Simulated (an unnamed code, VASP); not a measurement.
## Two plane-wave programs on MoS2

File INCAR:

```
PREC     = Accurate       # precision mode
ENCUT    = 520            # plane-wave cutoff, eV
EDIFF    = 1E-7           # SCF threshold, eV
ISMEAR   = 0              # smearing method
SIGMA    = 0.02           # smearing width, eV
LREAL    = F              # projectors in reciprocal space
LASPH    = T              # aspherical terms in the spheres
NELM     = 80             # most SCF steps
ALGO     = Normal         # electronic algorithm
ISIF     = 2              # what is computed and relaxed
LWAVE    = F              # write WAVECAR
LCHARG   = F              # write CHGCAR
GGA      = PE             # functional
NBANDS   = 35             # bands
```

The input KPOINTS:

```
regular mesh
0
Gamma
  12 12 2
```

File POSCAR:

```
MoS2
1.0
    3.1853101176      0.0000000000      0.0000000000
   -1.5926550588      2.7585594808      0.0000000000
    0.0000000000      0.0000000000     14.7393137561
Mo S
2 4
Direct
    0.3333333333      0.6666666667      0.2500000000
    0.6666666667      0.3333333333      0.7500000000
    0.3333333333      0.6666666667      0.6440064111
    0.6666666667      0.3333333333      0.1440064111
    0.3333333333      0.6666666667      0.8559935889
    0.6666666667      0.3333333333      0.3559935889
```

Input for the unnamed code:

```yaml
crystal:
  lattice:
    - [3.1853101176, 0.0, 0.0]
    - [-1.5926550588, 2.7585594808, 0.0]
    - [0.0, 0.0, 14.7393137561]
  atoms:
    - { symbol: Mo, position: [0.3333333333, 0.6666666667, 0.25] }
    - { symbol: Mo, position: [0.6666666667, 0.3333333333, 0.75] }
    - { symbol: S, position: [0.3333333333, 0.6666666667, 0.6440064111] }
    - { symbol: S, position: [0.6666666667, 0.3333333333, 0.1440064111] }
    - { symbol: S, position: [0.3333333333, 0.6666666667, 0.8559935889] }
    - { symbol: S, position: [0.6666666667, 0.3333333333, 0.3559935889] }
basis:
  ecutwfc: 420
kpoints:
  mp_grid: { grid: [12, 12, 2] }
  band_path: { path: [VBM, CBM], npoints: 2 }
hamiltonian:
  xc: pbe
scf:
  occupations: { method: gaussian, width: 0.02 }
output:
  forces: false
  stress: false
  eigenvalues: true
checkpoint:
  read: start.run
  write: ck
  compress: false
  write_wavefunctions: false
  write_every: 100000
```

Alike in both runs: task single point; functional PBE; k mesh 12 × 12 × 2; occupations gaussian, width 0.02 eV; no spin polarisation.

|  | VASP | unnamed code |
| --- | --- | --- |
| version | VASP 6.6.1 | unnamed code |
| potentials or method | VASP PAW PBE potentials, release 64 (Mo_sv, S) | scalar-relativistic, plane waves, PAW |
| plane-wave cutoff (eV) | 520 | 420 |
| valence electrons in the cell | 52 | 52 |

|  | VASP | unnamed code | unnamed code less VASP |
| --- | --- | --- | --- |
| gap on the k mesh at the Fermi level (eV) | 1.45 | 1.44 | -0.013 |
| least direct gap on the mesh (eV) | 1.67 | 1.66 | -0.004 |

Run times:

|  | unnamed code | VASP |
| --- | --- | --- |
| wall time | 13 s | not given |
| run on | 2 threads | 1 core |
| processor | Intel Xeon Platinum 8259CL (Skylake/Cascade Lake) | Intel Xeon 6975P-C (Granite Rapids) |
| launch command | `dft run input.yaml --threads 2 --pin off --max-ram 5120MiB --backend cpu --events-out ev --progress --plain --runs-dir out` | `mpirun -np 1 vasp_std > vasp.out` |

Each run was timed once on a shared host, so it is rough. A run may also have computed things that aren't shown. The unnamed code was a development build. These times show the scale of the cost.
